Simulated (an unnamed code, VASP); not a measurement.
**One calculation of BeCdS3, two programs**

```
Be Cd S
1.0
     3.26102    1.88275    4.61948
    -3.26102    1.88275    4.61948
     0.00000   -3.76550    4.61948
Be Cd S
2 2 6
Cartesian
  0.0000 0.0000 6.9292
  0.0000 0.0000 0.0000
  0.0000 0.0000 10.3938
  0.0000 0.0000 3.4646
  1.9679 -0.3570 8.0841
  -0.6747 1.8828 8.0841
  -1.2931 -1.5257 8.0841
  -1.9679 0.3570 5.7744
  0.6747 -1.8828 5.7744
  1.2931 1.5257 5.7744
```

Alike in both runs: functional PBE; k mesh 6 × 6 × 6; occupations gaussian, width 0.1 eV; no spin polarisation.

The unnamed code relaxed the structure, and its values are those at the end. VASP's run is a single point on that final structure, the one shown.

|  | VASP | unnamed code |
| --- | --- | --- |
| version | VASP 6.6.1 | unnamed code |
| potentials or method | VASP PAW PBE potentials, release 64 (Be, Cd, S) | scalar-relativistic, plane waves, PAW |
| plane-wave cutoff (eV) | 520 | 420 |
| valence electrons in the cell | 64 | 80 |

```csv
,VASP,unnamed code,unnamed code less VASP
gap on the k mesh at the Fermi level (eV),none,none,-
pressure (GPa),0.2,0.0,-0.19
rms of the force components (eV/Å),0.012,0.001,-0.0116
```

A gap of «none» marks a metal or a gap that the smearing closes. VASP's potentials hold 64 valence electrons a cell and the unnamed code's 80, so a difference there can come from the potentials and not from the codes.

Run times:

|  | unnamed code | VASP |
| --- | --- | --- |
| wall time | 142 s | not given |
| run on | 1 thread | 1 core |
| processor | Intel Xeon at 2.5 GHz (Skylake/Cascade Lake) | AMD EPYC 9R45 (Zen 5) |
| launch command | `dft run input.yaml --threads 1 --pin off --max-ram 2560MiB --backend cpu --events-out ev --progress --plain --runs-dir out` | `mpirun -np 1 vasp_std > vasp.out` |

Each run was timed once on a shared host, so it is rough. The unnamed code's time covers its whole relaxation, of 4 steps. The unnamed code was a development build.
